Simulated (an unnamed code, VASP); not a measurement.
## SnO: VASP beside the unnamed code

Contents of INCAR:

```
PREC = Accurate
ENCUT = 1340
EDIFF = 1E-6
ISMEAR = 0
SIGMA = 0.01
LREAL = False
LASPH = True
NELM = 120
ALGO = Normal
ISIF = 2
LWAVE = False
LCHARG = False
GGA = CA
NBANDS = 28
GGA_COMPAT = False
```

Contents of KPOINTS:

```
regular mesh
0
Gamma
  4 3 3
```

Contents of POSCAR:

```
SnO
1.0
    3.3550050000      0.0000000000      0.0000000000
    0.0000000000      5.6741040000      0.0000000000
    0.0000000000      0.0000000000      4.2219700000
Sn O
2 2
Direct
   -0.0043906714      0.1996373656      0.5035296121
    0.4974694335      0.7514596255      0.0164955999
   -0.0207247305      0.8612915113      0.7296628265
    0.5136436162      0.0974752027      0.2034435788
```

Input for the unnamed code:

```yaml
crystal:
  lattice:
    - [3.355005, 0.0, 0.0]
    - [0.0, 5.674104, 0.0]
    - [0.0, 0.0, 4.22197]
  atoms:
    - { symbol: Sn, position: [-0.004390671431150888, 0.19963736564030762, 0.5035296121021303] }
    - { symbol: Sn, position: [0.4974694334910663, 0.7514596255398958, 0.016495599876198697] }
    - { symbol: O, position: [-0.020724730494554835, 0.8612915112650334, 0.7296628265056531] }
    - { symbol: O, position: [0.5136436161870144, 0.09747520267830682, 0.2034435788010249] }
kpoints:
  mp_grid:
    grid: [4, 3, 3]
hamiltonian:
  xc: lda
scf:
  occupations:
    method: fixed
output:
  forces: true
```

Alike in both runs: task single point; functional LDA; k mesh 4 × 3 × 3; no spin polarisation.

```csv
,VASP,unnamed code
version,VASP 6.6.1,unnamed code
potentials or method,"VASP PAW LDA potentials, release 64 (Sn_d, O_h), cutoff 1340 eV","plane waves, PAW"
occupations,"gaussian, width 0.01 eV",fixed
valence electrons in the cell,40,40
```

The unnamed code gave:

| Property | Result |
| --- | --- |
| rms of the force components (eV/Å) | 0.299 |

**Question.** What did VASP give for the same quantities?

**Answer.** rms of the force components (eV/Å): 0.286.

LDA's correlation is that of Perdew and Zunger in VASP and of Perdew and Wang (1992) in the unnamed code. Atom by atom the forces differ by 0.039 eV/Å (rms over components).

The k mesh is coarse, so the values compare programs but aren't converged.
